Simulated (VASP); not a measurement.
A run of VASP 6.6.1 is set up as follows.

File INCAR:

```
GGA = PS ; ISMEAR = 1
SIGMA = 0.1 ; LWAVE = False
LCHARG = False ; ISIF = 2
ISYM = 0 ; PREC = Accurate
LASPH = True ; LREAL = False
ALGO = Normal ; EDIFF = 1E-7
NELM = 120 ; GGA_COMPAT = False
ENCUT = 500 ; NSIM = 4
```

File KPOINTS:

```
k-points
0
Gamma
  1 1 1
```

File POSCAR:

```
GePd2
1.0
   13.3862784658      0.0000000000      0.0000000000
   -6.6931392328     11.5928572134      0.0000000000
    0.0000000000      0.0000000000      3.4979408500
Pd Ge
24 12
Direct
    0.1368130000      0.0035010000     -0.0066180000
    0.1296140000      0.4992050000     -0.0127820000
    0.6335550000     -0.0013850000     -0.0133610000
    0.6402990000      0.5059130000      0.0079690000
    0.3701340000      0.3678100000      0.0010130000
    0.3649230000      0.8643560000      0.0051050000
    0.8649880000      0.3630630000     -0.0040030000
    0.8687100000      0.8643230000     -0.0060330000
    0.0072680000      0.1392220000     -0.0093910000
   -0.0018270000      0.6289610000      0.0036660000
    0.4973100000      0.1333450000     -0.0105120000
    0.4950290000      0.6263260000      0.0020750000
   -0.0014340000      0.3083780000      0.5069040000
    0.0017020000      0.8009390000      0.5020020000
    0.5056960000      0.3070210000      0.5077080000
    0.5029920000      0.8037730000      0.5010460000
    0.1985060000      0.1963930000      0.5048160000
    0.1985530000      0.6966470000      0.4869860000
    0.6930030000      0.1929190000      0.4916680000
    0.6959000000      0.6963260000      0.4920550000
    0.3059820000      0.0008790000      0.4954690000
    0.3055890000      0.5036250000      0.4965350000
    0.8025230000      0.0043060000      0.4893690000
    0.8036270000      0.5006340000      0.5040930000
   -0.0008460000     -0.0038080000      0.4948730000
    0.0049850000      0.5056300000      0.4939240000
    0.4992320000      0.0009810000      0.5104000000
    0.5021980000      0.4997130000      0.4960390000
    0.1660040000      0.3331430000     -0.0159920000
    0.1707050000      0.8367540000     -0.0016600000
    0.6676830000      0.3372450000     -0.0027700000
    0.6655220000      0.8342200000      0.0007220000
    0.3340010000      0.1688130000     -0.0125250000
    0.3322260000      0.6671470000      0.0116870000
    0.8366430000      0.1709690000     -0.0052730000
    0.8312430000      0.6660190000     -0.0026500000
```

Potentials or basis: VASP PAW PBE potentials, release 64 (Pd, Ge_d).

The run is started by

```console
$ cat potpaw_PBE.64/Pd/POTCAR potpaw_PBE.64/Ge_d/POTCAR > POTCAR
$ mpirun -np 8 vasp_std > vasp.out
```

(1) What does it give for the pressure?

(2) Predict the largest force.

Answers

(1) -9.0 GPa.

(2) 1.968 eV/Å.

Caveat: the k points lie up to 1.80 Å⁻¹ apart, too coarse for converged energies, forces and pressures; the cell differs from its parent crystal (atoms moved at random); the PAW data sets were made with another functional, which shifts forces and pressure a little.

Cost: the PBEsol single point behind this (36 atoms in its input) needed 79 s (wall time) on 8 MPI ranks of Intel Xeon Platinum 8488C (Sapphire Rapids). The host was shared with other jobs.
